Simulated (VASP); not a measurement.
Runs of VASP 6.6.1 on NaSnBr3. The structure is that of space group Pm-3m (No. 221), or close to it. The cells are those of the table. 

```tsv
level	cell	gap on the mesh (eV)	pressure (GPa)
PBE	a = 5.957 Å, 5 atoms	0.82	-1.0
PBE	a = 5.798 Å, 5 atoms	0.42	(b)
r2SCAN	a = 5.740 Å, 5 atoms	0.42	0.7
PBE	a = 5.843 Å, 5 atoms	0.54	(a)
PBE	a = 5.901 Å, 5 atoms	0.69	-0.5
```

Alike in all rows: task single point; potentials or basis VASP PAW PBE potentials, release 64 (Na_pv, Sn_d, Br); no spin polarisation; k mesh 4 × 4 × 4; cutoff (eV) 520; smearing gaussian 0.01 eV.

Task: Fill in the values left out.

Result: (a) 0.0; (b) 0.5.

Caveats: spin-orbit coupling is left out, which moves the levels of the heavy elements; semilocal functionals underestimate gaps, and a narrow one can read as zero (at least some runs); the PAW data sets were made with another functional, which shifts forces and pressure a little (at least some runs).

A k mesh can miss the band edges, and the runs leave out spin-orbit coupling on Br, Sn.

Wall times with 5 atoms in the input: PBE single point (4 runs), 38 to 90 s each; r2SCAN single point, 3.4 min. They ran on one MPI rank of various Intel Xeon processors. The times give a sense of scale, and aren't a controlled comparison. The hosts were shared with other jobs, which can slow a run.
